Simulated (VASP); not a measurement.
A run of VASP 6.6.1 is set up as follows.

INCAR

```
PREC = Accurate
ENCUT = 520
EDIFF = 1E-6
ISMEAR = 0
SIGMA = 0.1
LREAL = F
LASPH = T
NELM = 80
ALGO = Fast
ISIF = 2
LWAVE = F
LCHARG = F
GGA = PE
NBANDS = 44
```

File KPOINTS:

```
regular mesh
0
Gamma
  12 12 8
```

The input POSCAR:

```
CoSn
1.0
    5.3490298473      0.0000000000      0.0000000000
   -2.6745149236      4.6323957333      0.0000000000
    0.0000000000      0.0000000000      4.2721744377
Co Sn
3 3
Direct
    0.0000000000      0.5000000000      0.0000000000
    0.5000000000      0.5000000000      0.0000000000
    0.5000000000      0.0000000000      0.0000000000
    0.6666666667      0.3333333333      0.5000000000
    0.3333333333      0.6666666667      0.5000000000
    0.0000000000      0.0000000000      0.0000000000
```

Potentials or basis: VASP PAW PBE potentials, release 64 (Co, Sn_d).

Run with:

```console
$ cat potpaw_PBE.64/Co/POTCAR potpaw_PBE.64/Sn_d/POTCAR > POTCAR
$ mpirun -np 1 vasp_std > vasp.out
```

Q: Predict the pressure.

A: -3.6 GPa.

Q: What does it give for the band gap on the k mesh?

A: Zero (an odd number of electrons rules out a gap without spin polarisation).

Caveat: the cell stands under tension; spin-orbit coupling is left out, which moves the levels of the heavy elements; the run has no spin polarisation. Spin polarisation is off, so any magnetic state and its effect on volume and gap are missing.

The PBE single point behind this (6 atoms in its input) needed 9.7 min of wall time on one MPI rank of Intel Xeon 8259CL. The host was shared, so the time is rough.
